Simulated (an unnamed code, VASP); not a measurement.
**Two plane-wave programs on NaF**

File POSCAR:

```
NaF
1.0
    2.6479446205      0.0000000000      0.0000000000
    0.0000000000      2.7934851994      0.0000000000
    0.0000000000      0.0000000000      2.7934851994
Na F
1 1
Direct
    0.0000000000      0.0000000000      0.0000000000
    0.5000000000      0.5000000000      0.5000000000
```

Contents of INCAR.step1:

```
  ALGO = Normal
  EDIFF = 1E-5
  ENCUT = 520
  GGA = PE
  ISIF = 2
  ISMEAR = 0
  LASPH = T
  LCHARG = F
  LREAL = F
  LWAVE = T
  NBANDS = 14
  NELM = 60
  PREC = Accurate
  SIGMA = 0.01
```

INCAR.step2

```
  ALGO = Normal
  EDIFF = 1E-6
  ENCUT = 520
  GGA = PE
  HFSCREEN = 0.2079
  ISIF = 2
  ISMEAR = 0
  ISTART = 1
  LASPH = T
  LCHARG = F
  LHFCALC = T
  LREAL = F
  LWAVE = F
  NBANDS = 14
  NELM = 60
  PREC = Accurate
  PRECFOCK = Normal
  SIGMA = 0.01
```

File KPOINTS:

```
k-points
0
Gamma
  6 6 6
```

Input for the unnamed code:

```yaml
crystal:
  lattice:
    - [2.6479446205, 0.0, 0.0]
    - [0.0, 2.7934851994, 0.0]
    - [0.0, 0.0, 2.7934851994]
  atoms:
    - { symbol: Na, position: [0.0, 0.0, 0.0] }
    - { symbol: F, position: [0.5, 0.5, 0.5] }
kpoints:
  mp_grid: { grid: [6, 6, 6] }
  band_path:
    path: [[0.0, 0.0, 0.0], [0.0, 0.5, 0.0], [0.5, 0.5, 0.0], [0.5, 0.5, 0.5]]
    npoints: 1
hamiltonian:
  xc: hse06
scf:
  occupations: { method: fixed }
  n_extra_bands: 4
output:
  forces: true
  stress: true
  eigenvalues: true
```

Change from the starting cell: uniaxial_x strain -5.2%.

Alike in both runs: task single point; functional HSE06; k mesh 6 × 6 × 6; no spin polarisation.

|  | VASP | unnamed code |
| --- | --- | --- |
| version | VASP 6.6.1 | unnamed code |
| potentials or method | VASP PAW PBE potentials, release 64 (Na_pv, F) | plane waves, PAW |
| plane-wave cutoff (eV) | 520 | 420 |
| occupations | gaussian, width 0.01 eV | fixed |
| valence electrons in the cell | 14 | 16 |

```tsv
	VASP	unnamed code	unnamed code less VASP
gap on the k mesh at the Fermi level (eV)	8.45	8.49	+0.038
pressure (GPa)	5.8	5.6	-0.18
traceless stress, the component that is largest in VASP (GPa)	6.70	6.69	-0.004
```

VASP's potentials hold 14 valence electrons a cell and the unnamed code's 16, so a difference there can come from the potentials and not from the codes. The unnamed code's warnings: stress exchange threshold loose, stress scf threshold loose.
